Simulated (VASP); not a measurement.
Runs of VASP 6.6.1 on Ti3Zn. The structure is that of space group R-3m (No. 166), or close to it. The cells are those of the table. 

```tsv
cell	gap on the mesh (eV)	pressure (GPa)
a = 3.950 Å, angles 86.9°, 4 atoms	none	(a)
a = 3.981 Å, angles 87.9°, 4 atoms	none	-5.6
a = 4.017 Å, angles 93.0°, 4 atoms	none	-7.9
a = 3.845 Å, angles 86.9°, 4 atoms	none	8.7
a = 4.017 Å, angles 86.9°, 4 atoms	none	-7.9
```

Alike in all rows: task single point; level LDA; potentials or basis VASP PAW LDA potentials, release 64 (Ti_sv, Zn); no spin polarisation; k mesh 12 × 12 × 12; cutoff (eV) 520; smearing gaussian 0.15 eV.

Q: Estimate the missing entries.

A: (a) -2.4.

Caveats: the cell stands under tension (at least some runs); the cell stands under pressure (at least some runs).

A gap of «none» marks levels without a gap at the run's occupations.

Time and hardware: 5 timed runs behind this (LDA single point) took 7.1 to 24 min of wall time each (median 7.4 min), on one MPI rank of Intel Xeon 6975P-C (Granite Rapids) or Intel Xeon Platinum 8259CL (Skylake/Cascade Lake). Shared hosts.
